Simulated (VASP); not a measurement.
# Nb (P6_3/mmc) in VASP: relaxation of cell and atoms with PBE

Aim: the relaxation of cell and atoms of Nb with PBE.

Program: VASP 6.6.1. These are calculated values, not measurements. Logs are shortened: lines on timing, memory, paths and dates and some standing lists are left out, and cuts for length are marked.

## (1) The cell of the first run

The structure is hexagonal, space group P6_3/mmc (No. 194). Conventional cell: a = 2.940 Å, b = 2.940 Å, c = 4.802 Å, α = 90.00°, β = 90.00°, γ = 120.00°. Nb (site symmetry -6m2) has 12 Nb at 2.94 Å within 3.9 Å.

This isn't the form of Nb at room conditions, which is bcc.

## (2) Relaxation of cell and atoms, PBE

The input, INCAR:

```
  PREC = Accurate
  ENCUT = 500
  EDIFF = 1E-7
  ISMEAR = 0
  SIGMA = 0.05
  LREAL = F
  LASPH = T
  NELM = 120
  ALGO = Normal
  ISIF = 3
  LWAVE = F
  LCHARG = F
  GGA = PE
  IBRION = 2
  NSW = 80
  EDIFFG = -0.03
  GGA_COMPAT = F
  NELMIN = 4
```

The input, KPOINTS:

```
regular mesh
0
Gamma
  8 8 4
```

The input, POSCAR:

```
Nb
1.0
    2.9397616552      0.0000000000      0.0000000000
   -1.4698808276      2.5459082745      0.0000000000
    0.0000000000      0.0000000000      4.8016107035
Nb
2
Direct
    0.3333333333      0.6666666667      0.7500000000
    0.6666666667      0.3333333333      0.2500000000
```

Potentials or basis: VASP PAW PBE potentials, release 64 (Nb_sv).

The run is started by

```bash
cat potpaw_PBE.64/Nb_sv/POTCAR > POTCAR
mpirun -np 1 vasp_std > vasp.out
```

OUTCAR:

```text
PREC = Accurate
   ENCUT = 500
   EDIFF = 1E-7
   ISMEAR = 0
   LREAL = F
   LASPH = T
   NELM = 120
   ISIF = 3
   GGA = PE
   IBRION = 2
   NSW = 80
   EDIFFG = -0.03
   NELMIN = 4

 ion  position               nearest neighbor table
   1  0.333  0.667  0.750-   2 2.94   2 2.94   2 2.94   2 2.94   2 2.94   2 2.94
   2  0.667  0.333  0.250-   1 2.94   1 2.94   1 2.94   1 2.94   1 2.94   1 2.94

  LATTYP: Found a hexagonal cell.
 ALAT       =     2.9397616552
 C/A-ratio  =     1.6333333333

  Lattice vectors:

 A1 = (   2.9397616552,   0.0000000000,   0.0000000000)
 A2 = (  -1.4698808276,   2.5459082745,   0.0000000000)
 A3 = (   0.0000000000,   0.0000000000,   4.8016107035)

Analysis of symmetry for initial positions (statically):
=====================================================================
 Subroutine PRICEL returns:
 Original cell was already a primitive cell.

 Routine SETGRP: Setting up the symmetry group for a
 hexagonal supercell.

 Subroutine GETGRP returns: Found 24 space group operations
 (whereof 12 operations were pure point group operations)
 out of a pool of 24 trial point group operations.

The static configuration has the point symmetry D_3d.
 The point group associated with its full space group is D_6h.

Analysis of symmetry for dynamics (positions and initial velocities):
=====================================================================
 Subroutine PRICEL returns:
 Original cell was already a primitive cell.

 Routine SETGRP: Setting up the symmetry group for a
 hexagonal supercell.

 Subroutine GETGRP returns: Found 24 space group operations
 (whereof 12 operations were pure point group operations)
 out of a pool of 24 trial point group operations.

The dynamic configuration has the point symmetry D_3d.
 The point group associated with its full space group is D_6h.

 Subroutine INISYM returns: Found 24 space group operations
 (whereof 12 operations are pure point group operations),
 and found     1 'primitive' translations

----------------------------------------------------------------------------------------

                                     Primitive cell

  volume of cell :      35.9370

  direct lattice vectors                    reciprocal lattice vectors
     2.939761655  0.000000000  0.000000000     0.340163631  0.196393564  0.000000000
    -1.469880828  2.545908274  0.000000000     0.000000000  0.392787128  0.000000000
     0.000000000  0.000000000  4.801610703     0.000000000  0.000000000  0.208263448

  length of vectors
     2.939761655  2.939761655  4.801610703     0.392787128  0.392787128  0.208263448

  position of ions in fractional coordinates (direct lattice)
     0.333333333  0.666666667  0.750000000
     0.666666667  0.333333333  0.250000000

  ion indices of the primitive-cell ions
   primitive index   ion index
                 1           1
                 2           2

----------------------------------------------------------------------------------------

 KPOINTS: regular mesh

Automatic generation of k-mesh.
 Grid dimensions read from file:
 generate k-points for:    8    8    4

 Generating k-lattice:

  Cartesian coordinates                     Fractional coordinates (reciprocal lattice)
     0.042520454  0.024549196  0.000000000     0.125000000  0.000000000  0.000000000
     0.000000000  0.049098391  0.000000000     0.000000000  0.125000000  0.000000000
     0.000000000  0.000000000  0.052065862     0.000000000  0.000000000  0.250000000

  Length of vectors
     0.049098391  0.049098391  0.052065862

  Shift w.r.t. Gamma in fractional coordinates (k-lattice)
     0.000000000  0.000000000  0.000000000

 Subroutine IBZKPT returns following result:
 ===========================================

 Found     30 irreducible k-points:

 Following reciprocal coordinates:
            Coordinates               Weight
  0.000000  0.000000  0.000000      1.000000
  0.125000  0.000000  0.000000      6.000000
  0.250000  0.000000  0.000000      6.000000
  0.375000  0.000000  0.000000      6.000000
  0.500000  0.000000  0.000000      3.000000
  0.125000  0.125000  0.000000      6.000000
[... 16 lines left out ...]
  0.250000  0.000000  0.500000      6.000000
  0.375000  0.000000  0.500000      6.000000
 [... further k-points ...]
   k-points           NKPTS =     30   k-points in BZ     NKDIM =     30   number of bands    NBANDS=     17
   number of dos      NEDOS =    301   number of ions     NIONS =      2
   total plane-waves  NPLWV =  20736
   dimension x,y,z NGX =    24 NGY =   24 NGZ =   36
   dimension x,y,z NGXF=    48 NGYF=   48 NGZF=   72
   ions per type =               2
   NGX,Y,Z   is equivalent  to a cutoff of  13.57, 13.57, 12.46 a.u.
   NGXF,Y,Z  is equivalent  to a cutoff of  27.14, 27.14, 24.93 a.u.
 SYSTEM =  unknown system
   PREC   = accura    normal or accurate (medium, high low for compatibility)
   ISTART =      0    job   : 0-new  1-cont  2-samecut
   ICHARG =      2    charge: 1-file 2-atom 10-const
   ISPIN  =      1    spin polarized calculation?
   LNONCOLLINEAR =      F non collinear calculations
   LSORBIT =      F    spin-orbit coupling
   LASPH  =      T    aspherical Exc in radial PAW
   ENCUT  =  500.0 eV  36.75 Ry    6.06 a.u.   5.36  5.36  8.75*2*pi/ulx,y,z
   NELM   =    120;   NELMIN=  4; NELMDL= -5     # of ELM steps
   EDIFF  = 0.1E-06   stopping-criterion for ELM
   LREAL  =      F    real-space projection
   EDIFFG = -.3E-01   stopping-criterion for IOM
   NSW    =     80    number of steps for IOM
   IBRION =      2    ionic relax: 0-MD 1-quasi-New 2-CG
   NFREE  =      1    steps in history (QN), initial steepest desc. (CG)
   ISIF   =      3    stress and relaxation
   ISYM   =      2    0-nonsym 1-usesym 2-fastsym
   POTIM  = 0.5000    time-step for ionic-motion
   TEBEG  =    0.0;   TEEND  =   0.0 temperature during run
   PSTRESS=    0.0 pullay stress
   NELECT =      26.0000    total number of electrons
   NUPDOWN=      -1.0000    fix difference up-down
   EMIN   =  10.00;   EMAX   =-10.00  energy-range for DOS
   EFERMI =   0.00;   METHOD = LEGACY
   ISMEAR =     0;   SIGMA  =   0.05  broadening in eV -4-tet -1-fermi 0-gaus
   EFERMI_NEDOS =   21; number of points for ismear=-14 and -15
   IALGO  =     38    algorithm
   IMIX   =      4    mixing-type and parameters
     AMIX     =   0.40;   BMIX     =  1.00
     AMIX_MAG =   1.60;   BMIX_MAG =  1.00
  volume/ion in A,a.u.               =      17.97       121.26
  Fermi-wavevector in a.u.,A,eV,Ry     =   1.469666  2.777266 29.387474  2.159918
  Thomas-Fermi vector in A             =   2.585016
   LORBIT       =      0    0 simple, 1 ext, 2 COOP (PROOUT), +10 PAW based schemes
   GGA     = PE    functional components
   LHFCALC =     F    Hartree Fock is set to
   AEXX    =    0.0000 exact exchange contribution
   IVDW    =     0    specifies the selected vdW correction
   LEPSILON=     F    determine dielectric tensor
   LRPA    =     F    only Hartree local field effects (RPA)
 conjugate gradient relaxation of ions
 non-spin polarized calculation
 Gauss-broadening in eV      SIGMA  =   0.05
  energy-cutoff  :      500.00
  volume of cell :       35.94
 maximum number of plane-waves:       941
 NGX is ok and might be reduce to    24

--------------------------------------- Ionic step        1  -------------------------------------------

 number of electron      26.0000001 magnetization

 Free energy of the ion-electron system (eV)
  ---------------------------------------------------
  ext. energy  EPLUGINS =         0.00000000
  ---------------------------------------------------
  free energy    TOTEN  =       -19.72872115 eV

  energy without entropy =      -19.72635549  energy(sigma->0) =      -19.72753832

------------------------ aborting loop because EDIFF is reached ----------------------------------------

  FORCE on cell =-STRESS in cart. coord.  units (eV):
  Direction    XX          YY          ZZ          XY          YZ          ZX
  --------------------------------------------------------------------------------------
  -------------------------------------------------------------------------------------
  Total        0.8893094      0.8893094      2.6606618      0.0000000     -0.0000000      0.0000000
  in kB       39.6480314     39.6480314    118.6201428      0.0000000     -0.0000000      0.0000000
  external PRESSURE =      65.9720686 kB  Pullay stress =       0.0000000 kB
[... 89 lines left out ...]
  FREE ENERGIE OF THE ION-ELECTRON SYSTEM (eV)
  ---------------------------------------------------
  free  energy   TOTEN  =       -19.7730739144 eV

  energy  without entropy=      -19.7708091218  energy(sigma->0) =      -19.77194152

[... ionic steps 4 to 10 ...]

--------------------------------------- Ionic step       11  -------------------------------------------

 number of electron      25.9999999 magnetization

------------------------ aborting loop because EDIFF is reached ----------------------------------------

  FORCE on cell =-STRESS in cart. coord.  units (eV):
  Direction    XX          YY          ZZ          XY          YZ          ZX
  --------------------------------------------------------------------------------------
  -------------------------------------------------------------------------------------
  Total       -0.2498199     -0.2498199     -0.6521945      0.0000000     -0.0000000      0.0000000
  in kB      -10.5814015    -10.5814015    -27.6244274      0.0000000     -0.0000000      0.0000000
  external PRESSURE =     -16.2624101 kB  Pullay stress =       0.0000000 kB
[... 57 lines left out ...]
  energy  without entropy=      -19.8220031379  energy(sigma->0) =      -19.82515376

--------------------------------------- Ionic step       13  -------------------------------------------

 number of electron      25.9999996 magnetization

 Free energy of the ion-electron system (eV)
  ---------------------------------------------------
  ext. energy  EPLUGINS =         0.00000000
  ---------------------------------------------------
  free energy    TOTEN  =       -19.82838487 eV

  energy without entropy =      -19.82196083  energy(sigma->0) =      -19.82517285

 E-fermi :  10.8918     XC(G=0): -12.2893

 val. band max:       10.8880585829   @ k =   0.3750   0.1250   0.2500
 cond. band min:      10.9528206964   @ k =   0.3750   0.2500   0.2500
 fundamental gap:      0.0647621135
 Fermi energy:        10.8917991213

 k-point     1 :       0.0000    0.0000    0.0000
  band No.  band energies     occupation
      1     -43.7648      2.00000
      2     -43.6425      2.00000
      3     -20.2307      2.00000
      4     -19.3182      2.00000
      5     -19.1057      2.00000
      6     -19.1057      2.00000
[... 9 lines left out ...]
     16      11.7561      0.00000
     17      13.5504      0.00000
[... 443 lines left out ...]
      1     -43.5343      2.00000
      2     -43.5343      2.00000
      3     -20.2172      2.00000
      4     -20.2172      2.00000
      5     -19.5391      2.00000
      6     -19.5391      2.00000
[... 9 lines left out ...]
     16      13.2591      0.00000
     17      15.0970      0.00000

 [... further k-points ...]

------------------------ aborting loop because EDIFF is reached ----------------------------------------

  FORCE on cell =-STRESS in cart. coord.  units (eV):
  Direction    XX          YY          ZZ          XY          YZ          ZX
  --------------------------------------------------------------------------------------
  -------------------------------------------------------------------------------------
  Total       -0.0347901     -0.0347901      0.0102370      0.0000000      0.0000000      0.0000000
  in kB       -1.4890872     -1.4890872      0.4381657      0.0000000      0.0000000      0.0000000
  external PRESSURE =      -0.8466695 kB  Pullay stress =       0.0000000 kB
[... 17 lines left out ...]
  FREE ENERGIE OF THE ION-ELECTRON SYSTEM (eV)
  ---------------------------------------------------
  free  energy   TOTEN  =       -19.8283848704 eV

  energy  without entropy=      -19.8219608335  energy(sigma->0) =      -19.82517285

 reached required accuracy - stopping structural energy minimisation
```

It took 3.1 min on 1 thread of Intel Xeon (Emerald Rapids), shared host; peak memory 0.16 GiB.

What came out:

```
Free energy                           : -19.8284 eV
Relaxed volume                        : 18.72 Å³/atom
Relaxed cell                          : a = 2.872 Å, b = 2.872 Å, c = 5.242 Å, α = 90.00°, β = 90.00°, γ = 120.00°
Space group after relaxing (to 0.1 Å) : P6_3/mmc (No. 194)
Energy gained by relaxing             : 49.8 meV/atom
Ionic steps                           : 13
Pressure after relaxing               : -0.1 GPa
Band gap on the k mesh                : zero (bands 13 and 14 overlap by 2.65 eV)
```

Stress tensor (GPa, compression positive):
```
-0.15  0.00  0.00
 0.00 -0.15  0.00
 0.00  0.00  0.04
```

Step by step:
```tsv
step	energy change (eV)	largest force (eV/Å)	pressure (GPa)	volume (Å³)
1	0.0000	0.0000	6.60	35.94
2	0.0187	0.0000	-9.78	39.90
3	-0.0444	0.0000	-1.73	37.65
4	-0.0799	0.0000	-0.72	37.48
5	-0.0263	0.0000	3.91	36.73
6	-0.0960	0.0000	0.30	37.31
7	-0.0985	0.0000	0.70	37.24
8	-0.0839	0.0000	2.20	37.00
9	-0.0990	0.0000	0.87	37.21
10	-0.0990	0.0000	0.96	37.19
11	-0.0962	0.0000	-1.63	37.83
12	-0.0996	0.0000	0.19	37.38
13	-0.0997	0.0000	-0.08	37.43
```

Final structure:
```
Nb
1.0
     2.87161    0.00000    0.00000
    -1.43580    2.48688    0.00000
     0.00000    0.00000    5.24162
Nb
2
Direct
  0.33333 0.66667 0.75000
  0.66667 0.33333 0.25000
```

The gap in the log of VASP goes by the Fermi energy; the results here count the filled bands.